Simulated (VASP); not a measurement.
# CaF3 (I4/mmm) in VASP: notebook, part 2 of 2

VASP 6.6.1.

## 4. Single point, r2SCAN

This run uses another cell than the first one, of 11.05 Å³/atom.

Input file POSCAR:

```
CaF3
1.0
   -1.8672074405      1.8672074405      3.1680507001
    1.8672074405     -1.8672074405      3.1680507001
    1.8672074405      1.8672074405     -3.1680507001
Ca F
1 3
Direct
    0.0000000000      0.0000000000      0.0000000000
    0.7500000000      0.2500000000      0.5000000000
    0.2500000000      0.7500000000      0.5000000000
    0.5000000000      0.5000000000      0.0000000000
```

Input file INCAR.step1:

```
SYSTEM = CaF3
  ALGO = Normal
  EDIFF = 1E-4
  ENCUT = 520
  GGA = PE
  ISMEAR = 1
  LASPH = .True.
  LCHARG = .False.
  LREAL = .False.
  LWAVE = .True.
  NBANDS = 24
  NELM = 100
  PREC = Accurate
  SIGMA = 0.1
```

Input file INCAR.step2:

```
SYSTEM = CaF3
  ALGO = Normal
  EDIFF = 1E-7
  ENCUT = 520
  ISIF = 2
  ISMEAR = 1
  ISTART = 1
  LASPH = .True.
  LCHARG = .False.
  LMIXTAU = .True.
  LREAL = .False.
  LWAVE = .False.
  METAGGA = R2SCAN
  NBANDS = 24
  NELM = 100
  PREC = Accurate
  SIGMA = 0.1
```

Input file KPOINTS:

```
k-points
0
Gamma
  9 9 9
  0 0 0
```

Potentials or basis: VASP PAW PBE potentials, release 64 (Ca_sv, F).

Started as:

```sh
$ cat potpaw_PBE.64/Ca_sv/POTCAR potpaw_PBE.64/F/POTCAR > POTCAR
$ cp INCAR.step1 INCAR
$ mpirun -np 1 vasp_std > vasp.out
$ cp INCAR.step2 INCAR
$ mpirun -np 1 vasp_std > vasp.out
```

OUTCAR:

```text
SYSTEM = CaF3
   EDIFF = 1E-7
   ENCUT = 520
   ISIF = 2
   ISMEAR = 1
   ISTART = 1
   LASPH = .True.
   LREAL = .False.
   METAGGA = R2SCAN
   NELM = 100
   PREC = Accurate

 ion  position               nearest neighbor table
   1  0.000  0.000  0.000-   2 2.45   3 2.45   2 2.45   3 2.45   2 2.45   3 2.45   2 2.45   3 2.45

   2  0.750  0.250  0.500-   1 2.45   1 2.45   1 2.45   1 2.45
   3  0.250  0.750  0.500-   1 2.45   1 2.45   1 2.45   1 2.45
   4  0.500  0.500  0.000-

  LATTYP: Found a body centered tetragonal cell.
 ALAT       =     3.7344148810
 C/A-ratio  =     1.6966784897

  Lattice vectors:

 A1 = (  -1.8672074405,   1.8672074405,   3.1680507001)
 A2 = (   1.8672074405,  -1.8672074405,   3.1680507001)
 A3 = (   1.8672074405,   1.8672074405,  -3.1680507001)

Analysis of symmetry for initial positions (statically):
=====================================================================
 Subroutine PRICEL returns:
 Original cell was already a primitive cell.

 Routine SETGRP: Setting up the symmetry group for a
 body centered tetragonal supercell.

[... 167 lines left out ...]

  energy without entropy =      -27.75781649  energy(sigma->0) =      -27.76882002

 E-fermi :  -0.8201     XC(G=0): -11.3240

 val. band max:       -0.8212760755   @ k =   0.1111   0.1111   0.0000
 cond. band min:      -0.8198652127   @ k =   0.2222   0.0000   0.0000
 fundamental gap:      0.0014108628
 Fermi energy:        -0.8200837905

 k-point     1 :       0.0000    0.0000    0.0000
  band No.  band energies     occupation
      1     -38.5492      2.00000
      2     -22.9164      2.00000
      3     -21.5442      2.00000
      4     -21.2856      2.00000
      5     -18.6153      2.00000
      6     -18.6110      2.00000
[... 637 lines left out ...]
     23      15.4918      0.00000
     24      18.0510      0.00000

 [... further k-points ...]

------------------------ aborting loop because EDIFF is reached ----------------------------------------

  FORCE on cell =-STRESS in cart. coord.  units (eV):
  Direction    XX          YY          ZZ          XY          YZ          ZX
  --------------------------------------------------------------------------------------
  -------------------------------------------------------------------------------------
  Total        0.3833912      0.3833912      0.2500848      0.0000000      0.0000000      0.0000000
  in kB       13.9032227     13.9032227      9.0690255      0.0000000      0.0000000      0.0000000
  external PRESSURE =      12.2918236 kB  Pullay stress =       0.0000000 kB

 VOLUME and BASIS-vectors are now :
 -----------------------------------------------------------------------------
  energy-cutoff  :      520.00
  volume of cell :       44.18
      direct lattice vectors                 reciprocal lattice vectors
    -1.867207441  1.867207441  3.168050700     0.000000000  0.267779567  0.157825757
     1.867207441 -1.867207441  3.168050700     0.267779567  0.000000000  0.157825757
     1.867207441  1.867207441 -3.168050700     0.267779567  0.267779567  0.000000000

 POSITION                                       TOTAL-FORCE (eV/Angst)
 -----------------------------------------------------------------------------------
      0.00000      0.00000      0.00000        -0.000000     -0.000000      0.000000
     -0.00000      1.86721      1.58403        -0.000000      0.000000     -0.000000
      1.86721     -0.00000      1.58403         0.000000     -0.000000     -0.000000
      0.00000      0.00000      3.16805        -0.000000     -0.000000      0.000000
 -----------------------------------------------------------------------------------
    total drift:                               -0.000000     -0.000000      0.000000

  FREE ENERGIE OF THE ION-ELECTRON SYSTEM (eV)
  ---------------------------------------------------
  free  energy   TOTEN  =       -27.7743217920 eV

  energy  without entropy=      -27.7578164885  energy(sigma->0) =      -27.76882002
```

OUTCAR.step1:

```text
SYSTEM = CaF3
   EDIFF = 1E-4
   ENCUT = 520
   GGA = PE
   ISMEAR = 1
   LASPH = .True.
   LREAL = .False.
   NELM = 100
[... 876 lines left out ...]
     -0.00000      1.86721      1.58403         0.000000     -0.000000      0.000000
      1.86721     -0.00000      1.58403        -0.000000      0.000000     -0.000000
      0.00000      0.00000      3.16805         0.000000      0.000000     -0.000000
 -----------------------------------------------------------------------------------
    total drift:                               -0.000000     -0.000000      0.000000

  FREE ENERGIE OF THE ION-ELECTRON SYSTEM (eV)
  ---------------------------------------------------
  free  energy   TOTEN  =       -17.8875166421 eV

  energy  without entropy=      -17.8716600197  energy(sigma->0) =      -17.88223110
```

Run time: 1.9 min. Hardware: 1 thread of Intel Xeon 6975P-C (Granite Rapids), shared host; peak memory 0.22 GiB.

What came out:

```
Free energy            : -27.7743 eV
Pressure               : 1.2 GPa
Band gap on the k mesh : zero (an odd number of electrons rules out a gap without spin polarisation)
```

Stress tensor (GPa, compression positive):
```
1.39 0.00 0.00
0.00 1.39 0.00
0.00 0.00 0.91
```

Caveat: the PAW data sets were made with another functional, which shifts forces and pressure a little; an odd number of electrons without spin polarisation forces a metal; a magnetic or distorted state may lie lower.

## 5. Single point, r2SCAN

This run uses another cell than the first one, of 11.34 Å³/atom.

Input file POSCAR:

```
CaF3
1.0
   -1.8834448420      1.8834448420      3.1956003498
    1.8834448420     -1.8834448420      3.1956003498
    1.8834448420      1.8834448420     -3.1956003498
Ca F
1 3
Direct
    0.0000000000      0.0000000000      0.0000000000
    0.7500000000      0.2500000000      0.5000000000
    0.2500000000      0.7500000000      0.5000000000
    0.5000000000      0.5000000000      0.0000000000
```

Input file INCAR.step1:

```
PREC = Accurate
ENCUT = 520
ISMEAR = 1
SIGMA = 0.1
LREAL = F
LASPH = T
NELM = 100
NBANDS = 24
GGA = PE
ALGO = Normal
EDIFF = 1E-4
LWAVE = T
LCHARG = F
```

Input file INCAR.step2:

```
PREC = Accurate
ENCUT = 520
EDIFF = 1E-6
ISMEAR = 1
SIGMA = 0.1
LREAL = F
LASPH = T
NELM = 100
ALGO = Normal
ISIF = 2
LWAVE = F
LCHARG = F
METAGGA = R2SCAN
LMIXTAU = T
NBANDS = 24
ISTART = 1
```

Input file KPOINTS:

```
Automatic mesh
0
Gamma
  9 9 9
```

Started as:

```sh
$ cat potpaw_PBE.64/Ca_sv/POTCAR potpaw_PBE.64/F/POTCAR > POTCAR
$ cp INCAR.step1 INCAR
$ mpirun -np 1 vasp_std > vasp.out
$ cp INCAR.step2 INCAR
$ mpirun -np 1 vasp_std > vasp.out
```

Run time: 2.1 min. Hardware: 1 thread of Intel Xeon 6975P-C (Granite Rapids), shared host; peak memory 0.23 GiB.

It converged, with:

* Free energy: -27.7779 eV
* Pressure: -1.1 GPa
* Band gap on the k mesh: zero (an odd number of electrons rules out a gap without spin polarisation)

Stress tensor (GPa, compression positive):
```
-0.92  0.00  0.00
 0.00 -0.92  0.00
 0.00  0.00 -1.58
```

Levels at points of the mesh, in eV from the Fermi level:
```tsv
k point	band 12	band 13	band 14	band 15	band 16	band 17	band 18	band 19	band 20	band 21
(0.00, 0.00, 0.00)	-1.69	-1.69	-0.01	0.03	0.03	8.99	9.84	10.14	10.44	11.24
```

Caveat: the PAW data sets were made with another functional, which shifts forces and pressure a little; an odd number of electrons without spin polarisation forces a metal; a magnetic or distorted state may lie lower.

## 6. Single point, r2SCAN

This run uses another cell than the first one, of 11.63 Å³/atom.

Input file POSCAR:

```
CaF3
1.0
   -1.8994070000      1.8994070000      3.2226830000
    1.8994070000     -1.8994070000      3.2226830000
    1.8994070000      1.8994070000     -3.2226830000
Ca F
1 3
Direct
    0.0000000000      0.0000000000      0.0000000000
    0.7500000000      0.2500000000      0.5000000000
    0.2500000000      0.7500000000      0.5000000000
    0.5000000000      0.5000000000      0.0000000000
```

Input file INCAR.step1:

```
SYSTEM = CaF3
ALGO     = Normal         ! electronic algorithm
EDIFF    = 1E-4           ! SCF threshold, eV
ENCUT    = 520            ! plane-wave cutoff, eV
GGA      = PE             ! functional
ISMEAR   = 1              ! smearing method
LASPH    = .True.         ! aspherical terms in the spheres
LCHARG   = .False.        ! write CHGCAR
LREAL    = .False.        ! projectors in reciprocal space
LWAVE    = .True.         ! write WAVECAR
NBANDS   = 24             ! bands
NELM     = 60             ! most SCF steps
PREC     = Accurate       ! precision mode
SIGMA    = 0.1            ! smearing width, eV
```

Input file INCAR.step2:

```
SYSTEM = CaF3
ALGO     = Normal         ! electronic algorithm
EDIFF    = 1E-6           ! SCF threshold, eV
ENCUT    = 520            ! plane-wave cutoff, eV
ISIF     = 2              ! what is computed and relaxed
ISMEAR   = 1              ! smearing method
ISTART   = 1            
LASPH    = .True.         ! aspherical terms in the spheres
LCHARG   = .False.        ! write CHGCAR
LMIXTAU  = .True.       
LREAL    = .False.        ! projectors in reciprocal space
LWAVE    = .False.        ! write WAVECAR
METAGGA  = R2SCAN         ! meta-GGA
NBANDS   = 24             ! bands
NELM     = 60             ! most SCF steps
PREC     = Accurate       ! precision mode
SIGMA    = 0.1            ! smearing width, eV
```

Input file KPOINTS:

```
k-points
0
Gamma
  9 9 9
  0 0 0
```

Potentials or basis: VASP PAW PBE potentials, release 64 (Ca_sv, F).

Started as:

```sh
$ cat potpaw_PBE.64/Ca_sv/POTCAR potpaw_PBE.64/F/POTCAR > POTCAR
$ cp INCAR.step1 INCAR
$ mpirun -np 1 vasp_std > vasp.out
$ cp INCAR.step2 INCAR
$ mpirun -np 1 vasp_std > vasp.out
```

Run time: 2 min. Hardware: 1 thread of Intel Xeon 6975P-C (Granite Rapids), shared host; peak memory 0.23 GiB.

Results (log left out):

```
Free energy            : -27.7654 eV
Pressure               : -3.2 GPa
Band gap on the k mesh : zero (an odd number of electrons rules out a gap without spin polarisation)
```

Stress tensor (GPa, compression positive):
```
-2.94  0.00  0.00
 0.00 -2.94  0.00
 0.00  0.00 -3.75
```

Levels at points of the mesh, in eV from the Fermi level:
```
           k point  band 14  band 15  band 16  band 17  band 18  band 19
(0.00, 0.00, 0.00)    -0.02     0.02     0.02     8.93     9.75     9.90
```

Caveat: the cell stands under tension; the PAW data sets were made with another functional, which shifts forces and pressure a little; an odd number of electrons without spin polarisation forces a metal; a magnetic or distorted state may lie lower.

## 7. Summary

| cell | gap on the mesh (eV) | pressure (GPa) |
| --- | --- | --- |
| a = 4.051 Å, angles 126.2, 126.2, 79.6°, 4 atoms | none | 7.2 |
| a = 4.088 Å, angles 126.2, 126.2, 79.6°, 4 atoms | none | 4.0 |
| a = 4.124 Å, angles 126.2, 126.2, 79.6°, 4 atoms | none | 1.2 |
| a = 4.160 Å, angles 126.2, 126.2, 79.6°, 4 atoms | none | -1.1 |
| a = 4.195 Å, angles 126.2, 126.2, 79.6°, 4 atoms | none | -3.2 |

Alike in all rows: task single point; level r2SCAN; potentials or basis VASP PAW PBE potentials, release 64 (Ca_sv, F); no spin polarisation; k mesh 9 × 9 × 9; cutoff (eV) 520; smearing methfessel-paxton 0.1 eV.

Caveats: the PAW data sets were made with another functional, which shifts forces and pressure a little; an odd number of electrons without spin polarisation forces a metal; a magnetic or distorted state may lie lower; the cell stands under pressure (at least some runs); the cell stands under tension (at least some runs).

Total energies depend on the potentials used, so only differences within one code and one set of settings carry meaning.
